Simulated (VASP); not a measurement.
Here is a VASP 6.6.1 calculation.

File INCAR:

```
SYSTEM = Rh
  PREC = Accurate
  ENCUT = 500
  EDIFF = 1E-7
  ISMEAR = 0
  SIGMA = 0.1
  LREAL = .FALSE.
  LASPH = .TRUE.
  NELM = 120
  ALGO = Normal
  ISIF = 3
  LWAVE = .FALSE.
  LCHARG = .FALSE.
  GGA = PS
  IBRION = 2
  NSW = 70
  EDIFFG = -0.005
  GGA_COMPAT = .FALSE.
  NELMIN = 4
```

The input KPOINTS:

```
regular mesh
0
G
  18 18 18
  0 0 0
```

Contents of POSCAR:

```
Rh
1.0
    0.0000000000      1.9149890306      1.9149890306
    1.9149890306      0.0000000000      1.9149890306
    1.9149890306      1.9149890306      0.0000000000
Rh
1
Direct
    0.0000000000      0.0000000000      0.0000000000
```

Potentials or basis: VASP PAW PBE potentials, release 64 (Rh_pv).

Run with:

```console
$ cat potpaw_PBE.64/Rh_pv/POTCAR > POTCAR
$ mpirun -np 1 vasp_std > vasp.out
```

Q: Predict the relaxed cell.

A: a = 2.673 Å, b = 2.673 Å, c = 2.673 Å, α = 60.00°, β = 60.00°, γ = 60.00°.

Q: What does it give for the relaxed volume?

A: 13.50 Å³/atom.

The path:
```tsv
step	energy change (eV)	largest force (eV/Å)	pressure (GPa)	volume (Å³)
1	0.0000	0.0000	-10.56	14.05
2	0.1116	0.0000	36.79	12.25
3	-0.0187	0.0000	-0.41	13.52
4	-0.0187	0.0000	-0.06	13.50
5	-0.0187	0.0000	0.17	13.49
6	-0.0187	0.0000	-0.35	13.52
7	-0.0187	0.0000	0.01	13.50
```

Caveat: the PAW data sets were made with another functional, which shifts forces and pressure a little.

Run time: the PBEsol cell relaxation behind this took 90 s of wall time on one MPI rank of Intel Xeon 8481C. The host was shared with other jobs.
